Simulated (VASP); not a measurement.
# Zr (P6_3/mmc) in VASP: single point with PBE

Aim: the single point of Zr with PBE.

Program: VASP 6.6.1. These are calculated values, not measurements. Logs are shortened: lines on timing, memory, paths and dates and some standing lists are left out, and cuts for length are marked.

## 1. The cell of the first run

Symmetry: P6_3/mmc, No. 194, hexagonal system. The conventional cell has a = 3.004 Å, b = 3.004 Å, c = 4.752 Å, α = 90.00°, β = 90.00°, γ = 120.00°. Within 3.9 Å of Zr (site symmetry -6m2) lie 12 Zr at 2.94 to 3.00 Å.

## 2. Single point, PBE

Contents of INCAR:

```
SYSTEM = Zr
  ALGO = Normal
  EDIFF = 1E-6
  ENCUT = 500
  GGA = PE
  GGA_COMPAT = .False.
  ISIF = 2
  ISMEAR = -1
  LASPH = .True.
  LCHARG = .False.
  LREAL = .False.
  LWAVE = .False.
  NBANDS = 19
  NELM = 120
  PREC = Accurate
  SIGMA = 0.1
```

Contents of KPOINTS:

```
k-points
0
Gamma
  13 13 7
  0 0 0
```

Contents of POSCAR:

```
Zr
1.0
    1.5018340000      2.6012500000      0.0000000000
   -1.5018340000      2.6012500000      0.0000000000
    0.0000000000      0.0000000000      4.7523870000
Zr
2
Direct
    0.3333300000      0.3333400000      0.2500000000
    0.6666600000      0.6666700000      0.7500000000
```

Potentials or basis: VASP PAW PBE potentials, release 64 (Zr_sv).

Launch:

```console
> cat potpaw_PBE.64/Zr_sv/POTCAR > POTCAR
> mpirun -np 1 vasp_std > vasp.out
```

OUTCAR:

```text
SYSTEM = Zr
   EDIFF = 1E-6
   ENCUT = 500
   GGA = PE
   ISIF = 2
   ISMEAR = -1
   LASPH = .True.
   LREAL = .False.
   NELM = 120
   PREC = Accurate

 ion  position               nearest neighbor table
   1  0.333  0.333  0.250-   2 2.94   2 2.94   2 2.94   2 2.94   2 2.94   2 2.94
   2  0.667  0.667  0.750-   1 2.94   1 2.94   1 2.94   1 2.94   1 2.94   1 2.94

  LATTYP: Found a hexagonal cell.
 ALAT       =     3.0036655816
 C/A-ratio  =     1.5821957774

  Lattice vectors:

 A1 = (   1.5018340000,  -2.6012500000,   0.0000000000)
 A2 = (   1.5018340000,   2.6012500000,   0.0000000000)
 A3 = (   0.0000000000,   0.0000000000,   4.7523870000)

Analysis of symmetry for initial positions (statically):
=====================================================================
 Subroutine PRICEL returns:
 Original cell was already a primitive cell.

 Routine SETGRP: Setting up the symmetry group for a
 hexagonal supercell.

 Subroutine GETGRP returns: Found  8 space group operations
 (whereof  2 operations were pure point group operations)
 out of a pool of 24 trial point group operations.

The static configuration has the point symmetry C_2 .
 The point group associated with its full space group is D_2h.

Analysis of symmetry for dynamics (positions and initial velocities):
=====================================================================
 Subroutine PRICEL returns:
 Original cell was already a primitive cell.

 Routine SETGRP: Setting up the symmetry group for a
 hexagonal supercell.

 Subroutine GETGRP returns: Found  8 space group operations
 (whereof  2 operations were pure point group operations)
 out of a pool of 24 trial point group operations.

The dynamic configuration has the point symmetry C_2 .
 The point group associated with its full space group is D_2h.

 Subroutine INISYM returns: Found  8 space group operations
 (whereof  2 operations are pure point group operations),
 and found     1 'primitive' translations

----------------------------------------------------------------------------------------

                                     Primitive cell

  volume of cell :      37.1318

  direct lattice vectors                    reciprocal lattice vectors
     1.501834000  2.601250000  0.000000000     0.332926275  0.192215281  0.000000000
    -1.501834000  2.601250000  0.000000000    -0.332926275  0.192215281  0.000000000
     0.000000000  0.000000000  4.752387000     0.000000000  0.000000000  0.210420574

  length of vectors
     3.003665582  3.003665582  4.752387000     0.384430253  0.384430253  0.210420574

  position of ions in fractional coordinates (direct lattice)
     0.333330000  0.333340000  0.250000000
     0.666660000  0.666670000  0.750000000

  ion indices of the primitive-cell ions
   primitive index   ion index
                 1           1
                 2           2

----------------------------------------------------------------------------------------

 KPOINTS: k-points

Automatic generation of k-mesh.
 Grid dimensions read from file:
 generate k-points for:   13   13    7

 Generating k-lattice:

  Cartesian coordinates                     Fractional coordinates (reciprocal lattice)
     0.025609713  0.014785791  0.000000000     0.076923077  0.000000000  0.000000000
    -0.025609713  0.014785791  0.000000000     0.000000000  0.076923077  0.000000000
     0.000000000  0.000000000  0.030060082     0.000000000  0.000000000  0.142857143

  Length of vectors
     0.029571558  0.029571558  0.030060082

  Shift w.r.t. Gamma in fractional coordinates (k-lattice)
     0.000000000  0.000000000  0.000000000

 Subroutine IBZKPT returns following result:
 ===========================================

 Found    196 irreducible k-points:

 Following reciprocal coordinates:
            Coordinates               Weight
  0.000000  0.000000  0.000000      1.000000
  0.076923 -0.000000  0.000000      4.000000
  0.076923  0.076923  0.000000      2.000000
  0.153846  0.000000  0.000000      4.000000
  0.153846  0.153846  0.000000      2.000000
  0.230769  0.000000  0.000000      4.000000
[... 16 lines left out ...]
  0.307692  0.384615  0.000000      4.000000
 -0.076923  0.307692  0.000000      4.000000
 [... further k-points ...]
   k-points           NKPTS =    196   k-points in BZ     NKDIM =    196   number of bands    NBANDS=     19
   number of dos      NEDOS =    301   number of ions     NIONS =      2
   total plane-waves  NPLWV =  20736
   dimension x,y,z NGX =    24 NGY =   24 NGZ =   36
   dimension x,y,z NGXF=    48 NGYF=   48 NGZF=   72
   ions per type =               2
   NGX,Y,Z   is equivalent  to a cutoff of  13.28, 13.28, 12.59 a.u.
   NGXF,Y,Z  is equivalent  to a cutoff of  26.57, 26.57, 25.19 a.u.
 SYSTEM =  Zr
   PREC   = accura    normal or accurate (medium, high low for compatibility)
   ISTART =      0    job   : 0-new  1-cont  2-samecut
   ICHARG =      2    charge: 1-file 2-atom 10-const
   ISPIN  =      1    spin polarized calculation?
   LNONCOLLINEAR =      F non collinear calculations
   LSORBIT =      F    spin-orbit coupling
   LASPH  =      T    aspherical Exc in radial PAW
   ENCUT  =  500.0 eV  36.75 Ry    6.06 a.u.   5.48  5.48  8.66*2*pi/ulx,y,z
   NELM   =    120;   NELMIN=  2; NELMDL= -5     # of ELM steps
   EDIFF  = 0.1E-05   stopping-criterion for ELM
   LREAL  =      F    real-space projection
   EDIFFG = 0.1E-04   stopping-criterion for IOM
   NSW    =      0    number of steps for IOM
   IBRION =     -1    ionic relax: 0-MD 1-quasi-New 2-CG
   NFREE  =      0    steps in history (QN), initial steepest desc. (CG)
   ISIF   =      2    stress and relaxation
   ISYM   =      2    0-nonsym 1-usesym 2-fastsym
   POTIM  = 0.5000    time-step for ionic-motion
   TEBEG  =    0.0;   TEEND  =   0.0 temperature during run
   PSTRESS=    0.0 pullay stress
   NELECT =      24.0000    total number of electrons
   NUPDOWN=      -1.0000    fix difference up-down
   EMIN   =  10.00;   EMAX   =-10.00  energy-range for DOS
   EFERMI =   0.00;   METHOD = LEGACY
   ISMEAR =    -1;   SIGMA  =   0.10  broadening in eV -4-tet -1-fermi 0-gaus
   EFERMI_NEDOS =   21; number of points for ismear=-14 and -15
   IALGO  =     38    algorithm
   IMIX   =      4    mixing-type and parameters
     AMIX     =   0.40;   BMIX     =  1.00
     AMIX_MAG =   1.60;   BMIX_MAG =  1.00
  volume/ion in A,a.u.               =      18.57       125.29
  Fermi-wavevector in a.u.,A,eV,Ry     =   1.415457  2.674826 27.259519  2.003518
  Thomas-Fermi vector in A             =   2.536893
   LORBIT       =      0    0 simple, 1 ext, 2 COOP (PROOUT), +10 PAW based schemes
   GGA     = PE    functional components
   LHFCALC =     F    Hartree Fock is set to
   AEXX    =    0.0000 exact exchange contribution
   IVDW    =     0    specifies the selected vdW correction
   LEPSILON=     F    determine dielectric tensor
   LRPA    =     F    only Hartree local field effects (RPA)
 non-spin polarized calculation
  energy-cutoff  :      500.00
  volume of cell :       37.13
 maximum number of plane-waves:       968
 NGX is ok and might be reduce to    24

 number of electron      24.0000000 magnetization

 Free energy of the ion-electron system (eV)
  ---------------------------------------------------
  ext. energy  EPLUGINS =         0.00000000
  ---------------------------------------------------
  free energy    TOTEN  =       -16.25770723 eV

  energy without entropy =      -16.19750216  energy(sigma->0) =      -16.22760469

 E-fermi :  11.7426     XC(G=0): -12.1552

 val. band max:       11.7402029389   @ k =   0.3846   0.1538   0.4286
 cond. band min:      11.7613553188   @ k =  -0.3846   0.2308   0.4286
 fundamental gap:      0.0211523799
 Fermi energy:        11.7425655739

 k-point     1 :       0.0000    0.0000    0.0000
  band No.  band energies     occupation
      1     -36.7798      2.00000
      2     -36.3898      2.00000
      3     -15.8094      2.00000
      4     -14.1129      2.00000
      5     -14.1129      2.00000
      6     -13.8337      2.00000
[... 11 lines left out ...]
     18      14.2363      0.00000
     19      17.2891      0.00000

 k-point     2 :       0.0769   -0.0000    0.0000
  band No.  band energies     occupation
      1     -36.7635      2.00000
      2     -36.3831      2.00000
      3     -15.7742      2.00000
      4     -14.1957      2.00000
      5     -14.1400      2.00000
      6     -13.9188      2.00000
[... 11 lines left out ...]
     18      14.1107      0.00000
     19      17.4603      0.00000

 k-point     3 :       0.0769    0.0769    0.0000
  band No.  band energies     occupation
      1     -36.7635      2.00000
      2     -36.3831      2.00000
      3     -15.7742      2.00000
      4     -14.1958      2.00000
      5     -14.1400      2.00000
      6     -13.9188      2.00000
[... 11 lines left out ...]
     18      14.1106      0.00000
     19      17.4602      0.00000

 k-point     4 :       0.1538    0.0000    0.0000
  band No.  band energies     occupation
      1     -36.7174      2.00000
      2     -36.3653      2.00000
      3     -15.6725      2.00000
      4     -14.4237      2.00000
      5     -14.2120      2.00000
      6     -14.1464      2.00000
[... 11 lines left out ...]
     18      14.2803      0.00000
     19      17.8277      0.00000

 k-point     5 :       0.1538    0.1538    0.0000
  band No.  band energies     occupation
      1     -36.7174      2.00000
      2     -36.3653      2.00000
      3     -15.6725      2.00000
      4     -14.4237      2.00000
      5     -14.2120      2.00000
      6     -14.1464      2.00000
[... 11 lines left out ...]
     18      14.2802      0.00000
     19      17.8276      0.00000

 k-point     6 :       0.2308    0.0000    0.0000
  band No.  band energies     occupation
      1     -36.6493      2.00000
      2     -36.3425      2.00000
      3     -15.5150      2.00000
      4     -14.7405      2.00000
      5     -14.4495      2.00000
      6     -14.3076      2.00000
[... 11 lines left out ...]
     18      15.1597      0.00000
     19      18.1866      0.00000

 k-point     7 :       0.2308    0.2308    0.0000
  band No.  band energies     occupation
      1     -36.6493      2.00000
      2     -36.3425      2.00000
      3     -15.5150      2.00000
      4     -14.7405      2.00000
      5     -14.4495      2.00000
      6     -14.3076      2.00000
[... 11 lines left out ...]
     18      15.1596      0.00000
     19      18.1866      0.00000

 k-point     8 :       0.3077    0.0000    0.0000
  band No.  band energies     occupation
      1     -36.5712      2.00000
      2     -36.3230      2.00000
      3     -15.3208      2.00000
      4     -15.0698      2.00000
      5     -14.7526      2.00000
      6     -14.4037      2.00000
[... 256 lines left out ...]
 k-point    20 :       0.2308    0.3077    0.0000
  band No.  band energies     occupation
      1     -36.6018      2.00000
      2     -36.3296      2.00000
      3     -15.3992      2.00000
      4     -14.9037      2.00000
      5     -14.6690      2.00000
      6     -14.3482      2.00000
[... 11 lines left out ...]
     18      16.1035      0.00000
     19      18.2216      0.00000

 k-point    21 :      -0.0769    0.2308    0.0000
  band No.  band energies     occupation
      1     -36.6018      2.00000
      2     -36.3296      2.00000
      3     -15.3992      2.00000
      4     -14.9037      2.00000
      5     -14.6690      2.00000
      6     -14.3482      2.00000
[... 11 lines left out ...]
     18      16.1035      0.00000
     19      18.2216      0.00000

 k-point    22 :       0.3846    0.0769    0.0000
  band No.  band energies     occupation
      1     -36.5257      2.00000
      2     -36.3158      2.00000
      3     -15.2010      2.00000
      4     -15.1987      2.00000
      5     -14.8998      2.00000
      6     -14.4683      2.00000
[... 11 lines left out ...]
     18      17.4317      0.00000
     19      18.4017      0.00000

 k-point    23 :       0.3077    0.3846    0.0000
  band No.  band energies     occupation
      1     -36.5257      2.00000
      2     -36.3158      2.00000
      3     -15.2010      2.00000
      4     -15.1987      2.00000
      5     -14.8998      2.00000
      6     -14.4683      2.00000
[... 11 lines left out ...]
     18      17.4317      0.00000
     19      18.4017      0.00000

 k-point    24 :      -0.0769    0.3077    0.0000
  band No.  band energies     occupation
      1     -36.5257      2.00000
      2     -36.3158      2.00000
      3     -15.2010      2.00000
      4     -15.1987      2.00000
      5     -14.8998      2.00000
      6     -14.4683      2.00000
[... 11 lines left out ...]
     18      17.4317      0.00000
     19      18.4018      0.00000

 [... further k-points ...]

------------------------ aborting loop because EDIFF is reached ----------------------------------------

  FORCE on cell =-STRESS in cart. coord.  units (eV):
  Direction    XX          YY          ZZ          XY          YZ          ZX
  --------------------------------------------------------------------------------------
  -------------------------------------------------------------------------------------
  Total        6.8498457      6.8499034      8.1993095      0.0000000      0.0000000      0.0000000
  in kB      295.5599258    295.5624176    353.7871389      0.0000000      0.0000000      0.0000000
  external PRESSURE =     314.9698274 kB  Pullay stress =       0.0000000 kB

 VOLUME and BASIS-vectors are now :
 -----------------------------------------------------------------------------
  energy-cutoff  :      500.00
  volume of cell :       37.13
      direct lattice vectors                 reciprocal lattice vectors
     1.501834000  2.601250000  0.000000000     0.332926275  0.192215281  0.000000000
    -1.501834000  2.601250000  0.000000000    -0.332926275  0.192215281  0.000000000
     0.000000000  0.000000000  4.752387000     0.000000000  0.000000000  0.210420574

 POSITION                                       TOTAL-FORCE (eV/Angst)
 -----------------------------------------------------------------------------------
     -0.00002      1.73418      1.18810         0.000000      0.000010      0.000000
     -0.00002      3.46832      3.56429         0.000000     -0.000010     -0.000000
 -----------------------------------------------------------------------------------
    total drift:                                0.000000     -0.000000     -0.000000

  FREE ENERGIE OF THE ION-ELECTRON SYSTEM (eV)
  ---------------------------------------------------
  free  energy   TOTEN  =       -16.2577072312 eV

  energy  without entropy=      -16.1975021573  energy(sigma->0) =      -16.22760469
```

Wall time 90 s (1 thread of Intel Xeon 8481C, shared host); peak memory 0.23 GiB.

What came out:

```
Free energy            : -16.2577 eV
Pressure               : 31.5 GPa
Band gap on the k mesh : zero (bands 12 and 13 overlap by 1.19 eV)
```

Stress tensor (GPa, compression positive):
```
29.56  0.00  0.00
 0.00 29.56  0.00
 0.00  0.00 35.38
```

Caveat: the stress differs along the axes, from 30 to 35 GPa.

The gap in the log of VASP goes by the Fermi energy; the results here count the filled bands.